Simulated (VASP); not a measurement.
A run of VASP 6.6.1:

Contents of INCAR:

```
SYSTEM = CdTe
ALGO = Normal
EDIFF = 1E-8
ENCUT = 500
GGA_COMPAT = .False.
IBRION = 8
ISIF = 2
ISMEAR = 0
LASPH = .True.
LCHARG = .False.
LREAL = .False.
LWAVE = .False.
NELM = 120
NSW = 1
PREC = Accurate
SIGMA = 0.01
```

KPOINTS

```
k-points
0
Gamma
  8 8 8
  0 0 0
```

POSCAR

```
CdTe
1.0
    0.0000000000      3.2049167247      3.2049167247
    3.2049167247      0.0000000000      3.2049167247
    3.2049167247      3.2049167247      0.0000000000
Cd Te
1 1
Direct
    0.0000000000      0.0000000000      0.0000000000
    0.7500000000      0.7500000000      0.7500000000
```

Potentials or basis: VASP PAW LDA potentials, release 64 (Cd, Te).

Launch:

```bash
$ cat potpaw_LDA.64/Cd/POTCAR potpaw_LDA.64/Te/POTCAR > POTCAR
$ mpirun -np 1 vasp_std > vasp.out
```

Hardware: 1 thread of Intel(R) Xeon(R) Processor (Emerald Rapids), on a shared host.

Question: Estimate the wall time of this run.

Answer: Run time: 4.1 min on 1 thread of Intel(R) Xeon(R) Processor (Emerald Rapids), on a shared host, peak memory 0.36 GiB. Counts: scf iterations 39, k points 29.
